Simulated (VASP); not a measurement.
Write the native input for VASP 6.6.1 that does the following.

* Task: single point
* Functional: PBEsol
* Potentials or basis: VASP PAW PBE potentials, release 64 (Ca_sv, F)
* Cutoff: 600 eV
* k mesh: 8 × 8 × 8
* Occupations: gaussian, width 0.05 eV
* Spin: no spin polarisation
* Dipole correction: no
* Further INCAR settings: ALGO = Normal; EDIFF = 1e-06; NBANDS = 19

The structure of CaF2 lies in POSCAR:

```
CaF2
1.0
    0.0000000000      2.6735925967      2.6735925967
    2.6735925967      0.0000000000      2.6735925967
    2.6735925967      2.6735925967      0.0000000000
Ca F
1 2
Direct
    0.0000000000      0.0000000000      0.0000000000
    0.2500000000      0.2500000000      0.2500000000
    0.7500000000      0.7500000000      0.7500000000
```

These files were run (other wordings do the same):

INCAR

```
SYSTEM = CaF2
PREC     = Accurate       ! precision mode
ENCUT    = 600            ! plane-wave cutoff, eV
EDIFF    = 1E-6           ! SCF threshold, eV
ISMEAR   = 0              ! smearing method
SIGMA    = 0.05           ! smearing width, eV
LREAL    = .False.        ! projectors in reciprocal space
LASPH    = .True.         ! aspherical terms in the spheres
NELM     = 120            ! most SCF steps
ALGO     = Normal         ! electronic algorithm
ISIF     = 2              ! what is computed and relaxed
LWAVE    = .False.        ! write WAVECAR
LCHARG   = .False.        ! write CHGCAR
GGA      = PS             ! functional
NBANDS   = 19             ! bands
GGA_COMPAT= .False.
```

KPOINTS

```
regular mesh
0
Gamma
  8 8 8
  0 0 0
```

Potentials or basis: VASP PAW PBE potentials, release 64 (Ca_sv, F).

Launch:

```sh
$ cat potpaw_PBE.64/Ca_sv/POTCAR potpaw_PBE.64/F/POTCAR > POTCAR
$ mpirun -np 1 vasp_std > vasp.out
```

It gave:

* Pressure: 4.3 GPa
* Band gap on the k mesh: 7.47 eV (least direct gap 7.74 eV)

Caveat: the cell stands under pressure; the PAW data sets were made with another functional, which shifts forces and pressure a little.

Wall time 16 s on 1 thread of Intel(R) Xeon(R) Platinum 8488C (Sapphire Rapids), on a shared host, peak memory 0.18 GiB.
